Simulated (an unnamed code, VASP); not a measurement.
**Two plane-wave programs on Bi**

INCAR

```
ALGO     = Fast           # electronic algorithm
EDIFF    = 1E-7           # SCF threshold, eV
ENCUT    = 520            # plane-wave cutoff, eV
GGA      = PS             # functional
ISIF     = 2              # what is computed and relaxed
ISMEAR   = 0              # smearing method
LASPH    = T              # aspherical terms in the spheres
LCHARG   = F              # write CHGCAR
LREAL    = F              # projectors in reciprocal space
LWAVE    = F              # write WAVECAR
NBANDS   = 22             # bands
NELM     = 100            # most SCF steps
PREC     = Accurate       # precision mode
SIGMA    = 0.15           # smearing width, eV
```

Contents of KPOINTS:

```
k-points
0
Gamma
  12 12 12
```

POSCAR

```
Bi
1.0
    2.3411896687      1.3516864855      4.0133100000
   -2.3411896687      1.3516864855      4.0133100000
    0.0000000000     -2.7033729709      4.0133100000
Bi
2
Direct
    0.2338900000      0.2338900000      0.2338900000
    0.7661100000      0.7661100000      0.7661100000
```

Input for the unnamed code:

```yaml
crystal:
  lattice:
    - [2.3411896687, 1.3516864855, 4.01331]
    - [-2.3411896687, 1.3516864855, 4.01331]
    - [0.0, -2.7033729709, 4.01331]
  atoms:
    - { symbol: Bi, position: [0.23389, 0.23389, 0.23389] }
    - { symbol: Bi, position: [0.76611, 0.76611, 0.76611] }
basis:
  ecutwfc: 420
kpoints:
  mp_grid: { grid: [12, 12, 12] }
hamiltonian:
  xc: pbesol
scf:
  occupations: { method: gaussian, width: 0.15 }
output:
  forces: true
  stress: true
  eigenvalues: true
```

Change from the starting cell: strain +0.030 along x and y, +0.015 along z, atoms carried along.

Alike in both runs: task single point; functional PBEsol; k mesh 12 × 12 × 12; occupations gaussian, width 0.15 eV; no spin polarisation.

```csv
,VASP,unnamed code
version,VASP 6.6.1,unnamed code
potentials or method,"VASP PAW PBE potentials, release 64 (Bi_d)","scalar-relativistic, plane waves, PAW"
plane-wave cutoff (eV),520,420
valence electrons in the cell,30,30
```

The unnamed code gave:

- gap on the k mesh at the Fermi level (eV): none
- pressure (GPa): -3.6
- traceless stress, the component that is largest in VASP (GPa): 0.69
- rms of the force components (eV/Å): 0.089

**Question.** What did VASP give for the same quantities?

**Answer.** gap on the k mesh at the Fermi level (eV): none; pressure (GPa): -3.6; traceless stress, the component that is largest in VASP (GPa): 0.69; rms of the force components (eV/Å): 0.085.

VASP's potentials were made for PBE, not for PBEsol. Atom by atom the forces differ by 0.003 eV/Å (rms over components). A gap of «none» marks a metal or a gap that the smearing closes. The functional is the same, so the differences come from potentials, cutoffs and numerics.

Neither program's run includes spin-orbit coupling.

How long it took:

|  | unnamed code | VASP |
| --- | --- | --- |
| wall time | 19 s | not given |
| run on | 1 thread | 1 core |
| processor | Arm Neoverse V1 | Intel Xeon 6975P-C (Granite Rapids) |
| launch command | `dft run input.yaml --threads 1 --pin off --max-ram 2560MiB --backend cpu --events-out ev --progress --plain --runs-dir out` | `mpirun -np 1 vasp_std > vasp.out` |

Each time is that of a single run on a shared host, so it is rough. A run may also have computed things that aren't shown. The unnamed code was a development build. These times show the scale of the cost.
